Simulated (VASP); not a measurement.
# K (P1) in VASP: single point with PBE

Aim: the single point of K with PBE.

Program: VASP 6.6.1. These are calculated values, not measurements. Logs are shortened: lines on timing, memory, paths and dates and some standing lists are left out, and cuts for length are marked.

## Step 1: The cell of the first run

The typed cell holds 3 atoms: a = 8.051 Å, b = 4.419 Å, c = 7.444 Å, α = 94.26°, β = 115.17°, γ = 107.15°.

The cell was generated, and may not be a known phase.

## Step 2: Single point, PBE

INCAR

```
SYSTEM = K
PREC     = Accurate       ! precision mode
ENCUT    = 520            ! plane-wave cutoff, eV
EDIFF    = 1E-6           ! SCF threshold, eV
ISMEAR   = 0              ! smearing method
SIGMA    = 0.1            ! smearing width, eV
LREAL    = .FALSE.        ! projectors in reciprocal space
LASPH    = .TRUE.         ! aspherical terms in the spheres
NELM     = 80             ! most SCF steps
ALGO     = Fast           ! electronic algorithm
ISIF     = 2              ! what is computed and relaxed
LWAVE    = .FALSE.        ! write WAVECAR
LCHARG   = .TRUE.         ! write CHGCAR
GGA      = PE             ! functional
LELF     = .TRUE.         ! ELF
LVHAR    = .TRUE.       
NBANDS   = 20             ! bands
```

KPOINTS

```
regular mesh
0
G
  4 4 4
  0 0 0
```

POSCAR

```
K
1.0
    8.0255864833      0.6347105898     -0.0689868264
   -1.6329119722      4.1042909330     -0.1119340549
   -2.9926154199     -1.6050633147      6.6248037266
K
3
Direct
    0.4629560254      0.9431706381      0.2102882485
    0.1334126265      0.3569262863      0.5391069237
    0.7981315612      0.6325048243      0.8793515742
```

Potentials or basis: VASP PAW PBE potentials, release 64 (K_sv).

Command:

```console
$ cat potpaw_PBE.64/K_sv/POTCAR > POTCAR
$ mpirun -np 1 vasp_std > vasp.out
```

OUTCAR:

```text
SYSTEM = K
   PREC = Accurate
   ENCUT = 520
   EDIFF = 1E-6
   ISMEAR = 0
   LREAL = .FALSE.
   LASPH = .TRUE.
   NELM = 80
   ISIF = 2
   GGA = PE

 ion  position               nearest neighbor table
   1  0.463  0.943  0.210-
   2  0.133  0.357  0.539-
   3  0.798  0.633  0.879-

  LATTYP: Found a triclinic cell.
 ALAT       =     4.4186123166
 B/A-ratio  =     2.4232124168
 C/A-ratio  =     1.8942897995
 COS(alpha) =     0.0010011180
 COS(beta)  =     0.4618606366
 COS(gamma) =     0.6860746169

  Lattice vectors:

 A1 = (  -1.6329119722,   4.1042909330,  -0.1119340549)
 A2 = (  -6.6658830356,   5.0746436579,  -6.6677509551)
 A3 = (  -4.6255273921,   2.4992276183,   6.5128696717)

Analysis of symmetry for initial positions (statically):
=====================================================================
 Subroutine PRICEL returns:
 Original cell was already a primitive cell.

 Routine SETGRP: Setting up the symmetry group for a
 triclinic supercell.

 Subroutine GETGRP returns: Found  1 space group operations
 (whereof  1 operations were pure point group operations)
 out of a pool of  2 trial point group operations.

The static configuration has the point symmetry C_1 .

Analysis of symmetry for dynamics (positions and initial velocities):
=====================================================================
 Subroutine PRICEL returns:
 Original cell was already a primitive cell.

 Routine SETGRP: Setting up the symmetry group for a
 triclinic supercell.

 Subroutine GETGRP returns: Found  1 space group operations
 (whereof  1 operations were pure point group operations)
 out of a pool of  2 trial point group operations.

The dynamic configuration has the point symmetry C_1 .

 Subroutine INISYM returns: Found  1 space group operations
 (whereof  1 operations are pure point group operations),
 and found     1 'primitive' translations

----------------------------------------------------------------------------------------

                                     Primitive cell

  volume of cell :     222.8254

  direct lattice vectors                    reciprocal lattice vectors
[... 82 lines left out ...]
   ICHARG =      2    charge: 1-file 2-atom 10-const
   ISPIN  =      1    spin polarized calculation?
   LNONCOLLINEAR =      F non collinear calculations
   LSORBIT =      F    spin-orbit coupling
   LASPH  =      T    aspherical Exc in radial PAW
   ENCUT  =  520.0 eV  38.22 Ry    6.18 a.u.  14.97  8.22 13.84*2*pi/ulx,y,z
   NELM   =     80;   NELMIN=  2; NELMDL= -5     # of ELM steps
   EDIFF  = 0.1E-05   stopping-criterion for ELM
   LREAL  =      F    real-space projection
   EDIFFG = 0.1E-04   stopping-criterion for IOM
   NSW    =      0    number of steps for IOM
   IBRION =     -1    ionic relax: 0-MD 1-quasi-New 2-CG
   NFREE  =      0    steps in history (QN), initial steepest desc. (CG)
   ISIF   =      2    stress and relaxation
   ISYM   =      2    0-nonsym 1-usesym 2-fastsym
   POTIM  = 0.5000    time-step for ionic-motion
   TEBEG  =    0.0;   TEEND  =   0.0 temperature during run
   PSTRESS=    0.0 pullay stress
   NELECT =      27.0000    total number of electrons
   NUPDOWN=      -1.0000    fix difference up-down
   EMIN   =  10.00;   EMAX   =-10.00  energy-range for DOS
   EFERMI =   0.00;   METHOD = LEGACY
   ISMEAR =     0;   SIGMA  =   0.10  broadening in eV -4-tet -1-fermi 0-gaus
   EFERMI_NEDOS =   21; number of points for ismear=-14 and -15
   IALGO  =     68    algorithm
   IMIX   =      4    mixing-type and parameters
     AMIX     =   0.40;   BMIX     =  1.00
     AMIX_MAG =   1.60;   BMIX_MAG =  1.00
  volume/ion in A,a.u.               =      74.28       501.23
  Fermi-wavevector in a.u.,A,eV,Ry     =   0.810105  1.530876  8.929092  0.656270
  Thomas-Fermi vector in A             =   1.919219
   LORBIT       =      0    0 simple, 1 ext, 2 COOP (PROOUT), +10 PAW based schemes
   GGA     = PE    functional components
   LHFCALC =     F    Hartree Fock is set to
   AEXX    =    0.0000 exact exchange contribution
   IVDW    =     0    specifies the selected vdW correction
   LEPSILON=     F    determine dielectric tensor
   LRPA    =     F    only Hartree local field effects (RPA)
 non-spin polarized calculation
 RMM-DIIS sequential band-by-band and
 Gauss-broadening in eV      SIGMA  =   0.10
  energy-cutoff  :      520.00
  volume of cell :      222.83
 maximum number of plane-waves:      6022
   NGX = 29   NGY = 17   NGZ = 27

 number of electron      27.0000001 magnetization

 Free energy of the ion-electron system (eV)
  ---------------------------------------------------
  ext. energy  EPLUGINS =         0.00000000
  ---------------------------------------------------
  free energy    TOTEN  =        -3.10946675 eV

  energy without entropy =       -3.09745024  energy(sigma->0) =       -3.10345850

 E-fermi :  -0.0786     XC(G=0):  -5.6268

 val. band max:       -0.0939045991   @ k =   0.5000   0.5000  -0.0000
 cond. band min:      -0.0685189647   @ k =  -0.0000   0.5000   0.2500
 fundamental gap:      0.0253856344
 Fermi energy:        -0.0786177601

 k-point     1 :       0.0000    0.0000    0.0000
  band No.  band energies     occupation
      1     -32.2918      2.00000
      2     -32.2883      2.00000
      3     -32.2828      2.00000
      4     -15.7903      2.00000
      5     -15.7860      2.00000
      6     -15.7816      2.00000
[... 541 lines left out ...]
     19       2.6769      0.00000
     20       2.8778      0.00000

 [... further k-points ...]

------------------------ aborting loop because EDIFF is reached ----------------------------------------

  FORCE on cell =-STRESS in cart. coord.  units (eV):
  Direction    XX          YY          ZZ          XY          YZ          ZX
  --------------------------------------------------------------------------------------
  -------------------------------------------------------------------------------------
  Total       -0.0012429      0.0528601     -0.0612820     -0.0478502      0.0524972     -0.0299708
  in kB       -0.0089371      0.3800794     -0.4406346     -0.3440562      0.3774700     -0.2154988
  external PRESSURE =      -0.0231641 kB  Pullay stress =       0.0000000 kB

 VOLUME and BASIS-vectors are now :
 -----------------------------------------------------------------------------
  energy-cutoff  :      520.00
  volume of cell :      222.83
      direct lattice vectors                 reciprocal lattice vectors
     8.025586483  0.634710590 -0.068986826     0.121218063  0.050051287  0.066884174
    -1.632911972  4.104290933 -0.111934055    -0.018373602  0.237681563  0.049285812
    -2.992615420 -1.605063315  6.624803727     0.000951850  0.004537122  0.152477104

 POSITION                                       TOTAL-FORCE (eV/Angst)
 -----------------------------------------------------------------------------------
      1.54607      3.82736      1.25561         0.003429      0.016260      0.006391
     -1.12545      0.68431      3.52232        -0.003210     -0.020508      0.003352
      2.74109      1.69115      5.69967        -0.000220      0.004249     -0.009743
 -----------------------------------------------------------------------------------
    total drift:                               -0.000106     -0.000170      0.000041

  FREE ENERGIE OF THE ION-ELECTRON SYSTEM (eV)
  ---------------------------------------------------
  free  energy   TOTEN  =        -3.1094667514 eV

  energy  without entropy=       -3.0974502443  energy(sigma->0) =       -3.10345850
```

OSZICAR:

```text
N       E                     dE             d eps       ncg     rms          rms(c)
DAV:   1     0.186318612771E+03    0.18632E+03   -0.11381E+04  1440   0.105E+03
DAV:   2     0.120849229851E+02   -0.17423E+03   -0.17155E+03  1556   0.308E+02
DAV:   3    -0.226984575191E+01   -0.14355E+02   -0.14235E+02  2360   0.666E+01
DAV:   4    -0.308273407677E+01   -0.81289E+00   -0.81056E+00  2016   0.137E+01
DAV:   5    -0.310738333931E+01   -0.24649E-01   -0.24644E-01  2096   0.234E+00    0.344E+00
RMM:   6    -0.310791442144E+01   -0.53108E-03   -0.73274E-03  1756   0.572E-01    0.214E+00
RMM:   7    -0.310894780571E+01   -0.10334E-02   -0.10968E-02  1935   0.604E-01    0.108E-01
RMM:   8    -0.310932235578E+01   -0.37455E-03   -0.24716E-03  2116   0.276E-01    0.460E-02
RMM:   9    -0.310942939258E+01   -0.10704E-03   -0.59307E-04  2458   0.112E-01    0.247E-02
RMM:  10    -0.310945053373E+01   -0.21141E-04   -0.20924E-04  2657   0.537E-02    0.102E-02
RMM:  11    -0.310945894766E+01   -0.84139E-05   -0.79307E-05  2646   0.318E-02    0.955E-03
RMM:  12    -0.310946228581E+01   -0.33382E-05   -0.36287E-05  2431   0.215E-02    0.154E-02
RMM:  13    -0.310946464306E+01   -0.23572E-05   -0.14040E-05  2203   0.167E-02    0.554E-03
RMM:  14    -0.310946626384E+01   -0.16208E-05   -0.92535E-06  1841   0.113E-02    0.232E-03
RMM:  15    -0.310946675144E+01   -0.48760E-06   -0.49055E-06  1546   0.808E-03
   1 F= -.31094668E+01 E0= -.31034585E+01  d E =-.120165E-01
```

stdout:

```text
POSCAR found type information on POSCAR K
 POSCAR found :  1 types and       3 ions
 scaLAPACK will be used
 LDA part: xc-table for (Slater+PW92), standard interpolation
 POSCAR, INCAR and KPOINTS ok, starting setup
 FFT: planning ... GRIDC
 FFT: planning ... GRID_SOFT
 FFT: planning ... GRID
 WAVECAR not read
 entering main loop
```

Wall time 3.5 min (1 thread of Intel Xeon Platinum 8375C at 2.90GHz (Ice Lake), shared host); peak memory 0.39 GiB.

What came out:

```yaml
Free_energy: -3.1095 eV
Pressure: 0.0 GPa
Largest_force: 0.021 eV/Å
Band_gap_on_the_k_mesh: zero (an odd number of electrons rules out a gap without spin polarisation)
```

Forces on the atoms (eV/Å):
```
K    0.003  0.016  0.006
K   -0.003 -0.021  0.003
K    0.000  0.004 -0.010
```

Caveat: the k points lie up to 0.37 Å⁻¹ apart, too coarse for converged energies and pressures of a metal.

The gap in the log of VASP goes by the Fermi energy; the results here count the filled bands.